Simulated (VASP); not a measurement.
# YTeAs (I4/mmm) in VASP: single point with PBEsol

Aim: the single point of YTeAs with PBEsol.

Program: VASP 6.6.1. These are calculated values, not measurements. Logs are shortened: lines on timing, memory, paths and dates and some standing lists are left out, and cuts for length are marked.

## 1. The cell of the first run

It takes space group I4/mmm (No. 139, tetragonal). Conventional cell: a = 4.170 Å, b = 4.170 Å, c = 17.316 Å, α = 90.00°, β = 90.00°, γ = 90.00°. Within 4.0 Å of As (site symmetry mmm) lie 4 Y at 2.88 Å and 4 As at 2.95 Å and 4 Te at 3.90 Å. Within 4.2 Å of Te (site symmetry 4mm) lie 5 Y at 3.23 to 3.38 Å and 8 Te at 3.60 to 4.17 Å and 4 As at 3.90 Å. Y (site symmetry 4mm) has 4 As at 2.88 Å and 5 Te at 3.23 to 3.38 Å within 3.8 Å.

## 2. Single point, PBEsol

POSCAR

```
YTeAs
1.0
    0.0000000000      4.1697630000      0.0000000000
    4.1697630000      0.0000000000      0.0000000000
    2.0848820000      2.0848820000     -8.6578520000
As Te Y
2 2 2
Direct
    0.5000000000      0.0000000000      0.0000000000
    0.0000000000      0.5000000000      0.0000000000
    0.3095000000      0.3095000000      0.3810000000
    0.6905000000      0.6905000000      0.6190000000
    0.1145000000      0.1145000000      0.7710000000
    0.8855000000      0.8855000000      0.2290000000
```

INCAR.step1

```
ALGO = Normal ; EDIFF = 1E-6
ENCUT = 520 ; GGA = PS
ISIF = 2 ; ISMEAR = -1
LASPH = T ; LCHARG = T
LMAXMIX = 4 ; LREAL = F
LWAVE = F ; NBANDS = 31
NELM = 80 ; PREC = Accurate
SIGMA = 0.1
```

KPOINTS.step1

```
k-points
0
Gamma
  8 8 8
```

INCAR.step2

```
ALGO = Normal ; EDIFF = 1E-6
ENCUT = 520 ; GGA = PS
ICHARG = 11 ; ISIF = 2
ISMEAR = -5 ; LASPH = T
LCHARG = F ; LMAXMIX = 4
LORBIT = 11 ; LREAL = F
LWAVE = F ; NEDOS = 2001
NELM = 80 ; PREC = Accurate
SIGMA = 0.1
```

KPOINTS.step2

```
k-points
0
Gamma
  12 12 12
```

Potentials or basis: VASP PAW PBE potentials, release 64 (As, Te, Y_sv).

Command:

```sh
cat potpaw_PBE.64/As/POTCAR potpaw_PBE.64/Te/POTCAR potpaw_PBE.64/Y_sv/POTCAR > POTCAR
cp INCAR.step1 INCAR
cp KPOINTS.step1 KPOINTS
mpirun -np 1 vasp_std > vasp.out
cp INCAR.step2 INCAR
cp KPOINTS.step2 KPOINTS
mpirun -np 1 vasp_std > vasp.out
```

OUTCAR:

```text
EDIFF = 1E-6
   ENCUT = 520
   GGA = PS
   ICHARG = 11
   ISIF = 2
   ISMEAR = -5
   LASPH = T
   LORBIT = 11
   LREAL = F
   NELM = 80
   PREC = Accurate

 ion  position               nearest neighbor table
   1  0.500  0.000  0.000-   5 2.88   6 2.88   6 2.88   5 2.88
   2  0.000  0.500  0.000-   5 2.88   6 2.88   6 2.88   5 2.88
   3  0.309  0.309  0.381-   6 3.23   6 3.23   6 3.23   6 3.23   5 3.38   4 3.60   4 3.60   4 3.60
                             4 3.60
   4  0.691  0.691  0.619-   5 3.23   5 3.23   5 3.23   5 3.23   6 3.38   3 3.60   3 3.60   3 3.60
                             3 3.60
   5  0.114  0.114  0.771-   2 2.88   1 2.88   1 2.88   2 2.88   4 3.23   4 3.23   4 3.23   4 3.23
                             3 3.38   6 3.97
   6  0.886  0.886  0.229-   1 2.88   2 2.88   1 2.88   2 2.88   3 3.23   3 3.23   3 3.23   3 3.23
                             4 3.38   5 3.97

  LATTYP: Found a body centered tetragonal cell.
 ALAT       =     4.1697630000
 C/A-ratio  =     4.1526830182

  Lattice vectors:

 A1 = (  -2.0848820000,   2.0848810000,   8.6578520000)
 A2 = (   2.0848810000,  -2.0848820000,   8.6578520000)
 A3 = (   2.0848820000,   2.0848820000,  -8.6578520000)

Analysis of symmetry for initial positions (statically):
=====================================================================
 Subroutine PRICEL returns:
 Original cell was already a primitive cell.

 Routine SETGRP: Setting up the symmetry group for a
 body centered tetragonal supercell.

 Subroutine GETGRP returns: Found 16 space group operations
 (whereof 16 operations were pure point group operations)
 out of a pool of 16 trial point group operations.

The static configuration has the point symmetry D_4h.

Analysis of symmetry for dynamics (positions and initial velocities):
=====================================================================
 Subroutine PRICEL returns:
 Original cell was already a primitive cell.

 Routine SETGRP: Setting up the symmetry group for a
 body centered tetragonal supercell.

 Subroutine GETGRP returns: Found 16 space group operations
 (whereof 16 operations were pure point group operations)
 out of a pool of 16 trial point group operations.

The dynamic configuration has the point symmetry D_4h.

 Subroutine INISYM returns: Found 16 space group operations
 (whereof 16 operations are pure point group operations),
 and found     1 'primitive' translations

----------------------------------------------------------------------------------------

                                     Primitive cell

  volume of cell :     150.5334

  direct lattice vectors                    reciprocal lattice vectors
     0.000000000  4.169763000  0.000000000     0.000000000  0.239821784  0.057751059
     4.169763000  0.000000000  0.000000000     0.239821784  0.000000000  0.057751059
     2.084882000  2.084882000 -8.657852000     0.000000000  0.000000000 -0.115502090

  length of vectors
     4.169763000  4.169763000  9.146139468     0.246677264  0.246677264  0.115502090

  position of ions in fractional coordinates (direct lattice)
     0.500000000  0.000000000  0.000000000
     0.000000000  0.500000000  0.000000000
     0.309500000  0.309500000  0.381000000
     0.690500000  0.690500000  0.619000000
     0.114500000  0.114500000  0.771000000
     0.885500000  0.885500000  0.229000000

  ion indices of the primitive-cell ions
   primitive index   ion index
                 1           1
                 2           2
                 3           3
                 4           4
                 5           5
                 6           6

----------------------------------------------------------------------------------------

 KPOINTS: k-points

Automatic generation of k-mesh.
 Grid dimensions read from file:
 generate k-points for:   12   12   12

 Generating k-lattice:

  Cartesian coordinates                     Fractional coordinates (reciprocal lattice)
     0.000000000  0.019985149  0.004812588     0.083333333  0.000000000 -0.000000000
     0.019985149  0.000000000  0.004812588     0.000000000  0.083333333 -0.000000000
     0.000000000  0.000000000 -0.009625174     0.000000000  0.000000000  0.083333333

  Length of vectors
     0.020556439  0.020556439  0.009625174

  Shift w.r.t. Gamma in fractional coordinates (k-lattice)
     0.000000000  0.000000000  0.000000000

 TETIRR: Found   4878 inequivalent tetrahedra from    10368

 Subroutine IBZKPT returns following result:
 ===========================================

 Found    163 irreducible k-points:

 Following reciprocal coordinates:
            Coordinates               Weight
  0.000000  0.000000  0.000000      1.000000
  0.083333  0.000000 -0.000000      8.000000
  0.166667  0.000000  0.000000      8.000000
  0.250000  0.000000  0.000000      8.000000
  0.333333  0.000000 -0.000000      8.000000
  0.416667  0.000000  0.000000      8.000000
[... 16 lines left out ...]
  0.500000  0.166667 -0.000000     16.000000
 -0.416667  0.166667  0.000000     16.000000
 [... further k-points ...]
   k-points           NKPTS =    163   k-points in BZ     NKDIM =    163   number of bands    NBANDS=     26
   number of dos      NEDOS =   2001   number of ions     NIONS =      6
   total plane-waves  NPLWV =  71680
   dimension x,y,z NGX =    32 NGY =   32 NGZ =   70
   dimension x,y,z NGXF=    64 NGYF=   64 NGZF=  140
   ions per type =               2   2   2
   NGX,Y,Z   is equivalent  to a cutoff of  12.76, 12.76, 12.72 a.u.
   NGXF,Y,Z  is equivalent  to a cutoff of  25.52, 25.52, 25.45 a.u.
 SYSTEM =  unknown system
   PREC   = accura    normal or accurate (medium, high low for compatibility)
   ISTART =      0    job   : 0-new  1-cont  2-samecut
   ICHARG =     11    charge: 1-file 2-atom 10-const
   ISPIN  =      1    spin polarized calculation?
   LNONCOLLINEAR =      F non collinear calculations
   LSORBIT =      F    spin-orbit coupling
   LASPH  =      T    aspherical Exc in radial PAW
   ENCUT  =  520.0 eV  38.22 Ry    6.18 a.u.   7.75  7.75 17.01*2*pi/ulx,y,z
   NELM   =     80;   NELMIN=  2; NELMDL=  0     # of ELM steps
   EDIFF  = 0.1E-05   stopping-criterion for ELM
   LREAL  =      F    real-space projection
   EDIFFG = 0.1E-04   stopping-criterion for IOM
   NSW    =      0    number of steps for IOM
   IBRION =     -1    ionic relax: 0-MD 1-quasi-New 2-CG
   NFREE  =      0    steps in history (QN), initial steepest desc. (CG)
   ISIF   =      2    stress and relaxation
   ISYM   =      2    0-nonsym 1-usesym 2-fastsym
   POTIM  = 0.5000    time-step for ionic-motion
   TEBEG  =    0.0;   TEEND  =   0.0 temperature during run
   PSTRESS=    0.0 pullay stress
   NELECT =      44.0000    total number of electrons
   NUPDOWN=      -1.0000    fix difference up-down
   EMIN   =  10.00;   EMAX   =-10.00  energy-range for DOS
   EFERMI =   0.00;   METHOD = LEGACY
   ISMEAR =    -5;   SIGMA  =   0.10  broadening in eV -4-tet -1-fermi 0-gaus
   EFERMI_NEDOS =   21; number of points for ismear=-14 and -15
   IALGO  =     38    algorithm
   IMIX   =      4    mixing-type and parameters
     AMIX     =   0.40;   BMIX     =  1.00
     AMIX_MAG =   1.60;   BMIX_MAG =  1.00
  volume/ion in A,a.u.               =      25.09       169.31
  Fermi-wavevector in a.u.,A,eV,Ry     =   1.086463  2.053116 16.060329  1.180401
  Thomas-Fermi vector in A             =   2.222600
   LORBIT       =     11    0 simple, 1 ext, 2 COOP (PROOUT), +10 PAW based schemes
   GGA     = PS    functional components
   LHFCALC =     F    Hartree Fock is set to
   AEXX    =    0.0000 exact exchange contribution
   IVDW    =     0    specifies the selected vdW correction
   LEPSILON=     F    determine dielectric tensor
   LRPA    =     F    only Hartree local field effects (RPA)
 non-spin polarized calculation
 Fermi weights with tetrahedron method with Bloechl corrections
  energy-cutoff  :      520.00
  volume of cell :      150.53
 maximum number of plane-waves:      4078

 number of electron      44.0000000 magnetization

 Free energy of the ion-electron system (eV)
  ---------------------------------------------------
  ext. energy  EPLUGINS =         0.00000000
  ---------------------------------------------------
  free energy    TOTEN  =       -37.49315232 eV

  energy without entropy =      -37.49315232  energy(sigma->0) =      -37.49315232

 E-fermi :   5.4169     XC(G=0): -10.2721

 val. band max:        5.4591781695   @ k =   0.0000   0.0000   0.1667
 cond. band min:       5.3392452082   @ k =   0.3333   0.1667   0.0000
 fundamental gap:     -0.1199329613
 Fermi energy:         5.4169353978

 k-point     1 :       0.0000    0.0000    0.0000
  band No.  band energies     occupation
      1     -36.8380      2.00000
      2     -36.8336      2.00000
      3     -17.0433      2.00000
      4     -16.9146      2.00000
      5     -16.8495      2.00000
      6     -16.8495      2.00000
[... 18 lines left out ...]
     25       8.1469      0.00000
     26       8.1900      0.00000

 k-point     2 :       0.0833    0.0000   -0.0000
  band No.  band energies     occupation
      1     -36.8377      2.00000
      2     -36.8334      2.00000
      3     -17.0413      2.00000
      4     -16.9140      2.00000
      5     -16.8567      2.00000
      6     -16.8488      2.00000
[... 18 lines left out ...]
     25       7.9916      0.00000
     26       8.1220      0.00000

 k-point     3 :       0.1667    0.0000    0.0000
  band No.  band energies     occupation
      1     -36.8371      2.00000
      2     -36.8327      2.00000
      3     -17.0358      2.00000
      4     -16.9123      2.00000
      5     -16.8763      2.00000
      6     -16.8593      2.00000
[... 18 lines left out ...]
     25       7.5281      0.00000
     26       7.7982      0.00000

 k-point     4 :       0.2500    0.0000    0.0000
  band No.  band energies     occupation
      1     -36.8362      2.00000
      2     -36.8318      2.00000
      3     -17.0282      2.00000
      4     -16.9104      2.00000
      5     -16.9026      2.00000
      6     -16.8830      2.00000
[... 18 lines left out ...]
     25       7.6787      0.00000
     26       7.7165      0.00000
[... 496 lines left out ...]
      1     -36.8337      2.00000
      2     -36.8294      2.00000
      3     -17.0086      2.00000
      4     -16.9443      2.00000
      5     -16.9201      2.00000
      6     -16.9027      2.00000
[... 18 lines left out ...]
     25       8.1870      0.00000
     26       8.4148      0.00000

 k-point    23 :       0.5000    0.1667   -0.0000
  band No.  band energies     occupation
      1     -36.8335      2.00000
      2     -36.8292      2.00000
      3     -17.0069      2.00000
      4     -16.9514      2.00000
      5     -16.9264      2.00000
      6     -16.9014      2.00000
[... 18 lines left out ...]
     25       8.1482      0.00000
     26       8.5168      0.00000

 k-point    24 :      -0.4167    0.1667    0.0000
  band No.  band energies     occupation
      1     -36.8338      2.00000
      2     -36.8294      2.00000
      3     -17.0094      2.00000
      4     -16.9444      2.00000
      5     -16.9206      2.00000
      6     -16.9013      2.00000
[... 18 lines left out ...]
     25       8.3038      0.00000
     26       8.4861      0.00000

 [... further k-points ...]

------------------------ aborting loop because EDIFF is reached ----------------------------------------

  FORCE on cell =-STRESS in cart. coord.  units (eV):
  Direction    XX          YY          ZZ          XY          YZ          ZX
  --------------------------------------------------------------------------------------
  -------------------------------------------------------------------------------------
  Total       -3.5834591     -3.5834591      1.6455425      0.0000000     -0.0000001     -0.0000001
  in kB      -38.1399516    -38.1399516     17.5140585      0.0000000     -0.0000010     -0.0000010
  external PRESSURE =     -19.5886149 kB  Pullay stress =       0.0000000 kB

 VOLUME and BASIS-vectors are now :
 -----------------------------------------------------------------------------
  energy-cutoff  :      520.00
  volume of cell :      150.53
      direct lattice vectors                 reciprocal lattice vectors
     0.000000000  4.169763000  0.000000000     0.000000000  0.239821784  0.057751059
     4.169763000  0.000000000  0.000000000     0.239821784  0.000000000  0.057751059
     2.084882000  2.084882000 -8.657852000     0.000000000  0.000000000 -0.115502090

 POSITION                                       TOTAL-FORCE (eV/Angst)
 -----------------------------------------------------------------------------------
      0.00000      2.08488      0.00000        -0.000000      0.000000      0.000000
      2.08488      0.00000      0.00000         0.000000      0.000000      0.000000
      2.08488      2.08488     -3.29864        -0.000000     -0.000000      0.375761
      4.16976      4.16976     -5.35921         0.000000      0.000000     -0.375761
      2.08488      2.08488     -6.67520        -0.000000     -0.000000      1.591441
      4.16976      4.16976     -1.98265         0.000000      0.000000     -1.591441
 -----------------------------------------------------------------------------------
    total drift:                               -0.000000      0.000000     -0.000000

  FREE ENERGIE OF THE ION-ELECTRON SYSTEM (eV)
  ---------------------------------------------------
  free  energy   TOTEN  =       -37.4931523171 eV

  energy  without entropy=      -37.4931523171  energy(sigma->0) =      -37.49315232

 total charge

# of ion       s       p       d       f       tot
--------------------------------------------------
    1        1.267   1.449   0.031   0.000   2.746
    2        1.267   1.449   0.031   0.000   2.746
    3        1.372   1.998   0.026   0.000   3.396
    4        1.372   1.998   0.026   0.000   3.396
    5        2.165   6.311   1.039   0.047   9.562
    6        2.165   6.311   1.039   0.047   9.562
--------------------------------------------------
tot          9.606  19.516   2.192   0.093  31.408
```

Wall time 9.4 min (1 thread of Intel Xeon Platinum 8488C (Sapphire Rapids), shared host); peak memory 0.76 GiB.

Results:

```
Valence electrons inside the program's atomic spheres : As 2.75; Te 3.40; Y 9.56
```

Levels at points of the mesh, in eV from the Fermi level:
```
           k point  band 18  band 19  band 20  band 21  band 22  band 23  band 24  band 25  band 26
(0.00, 0.00, 0.00)    -1.89    -1.67     0.02     0.02     0.09     1.56     2.19     2.73     2.77
(0.50, 0.00, 0.00)    -1.90    -1.84    -1.25    -0.52    -0.30    -0.25     0.19     2.49     3.04
(0.50, 0.50, 0.00)    -2.15    -1.96    -1.67    -1.55    -1.44     2.49     2.62     3.72     4.05
(0.00, 0.00, 0.50)    -1.62    -1.35    -1.25     0.10     0.10     0.63     1.18     2.78     2.80
```

Caveat: the PAW data sets were made with another functional, which shifts forces and pressure a little; spin-orbit coupling is left out, which moves the levels of the heavy elements.
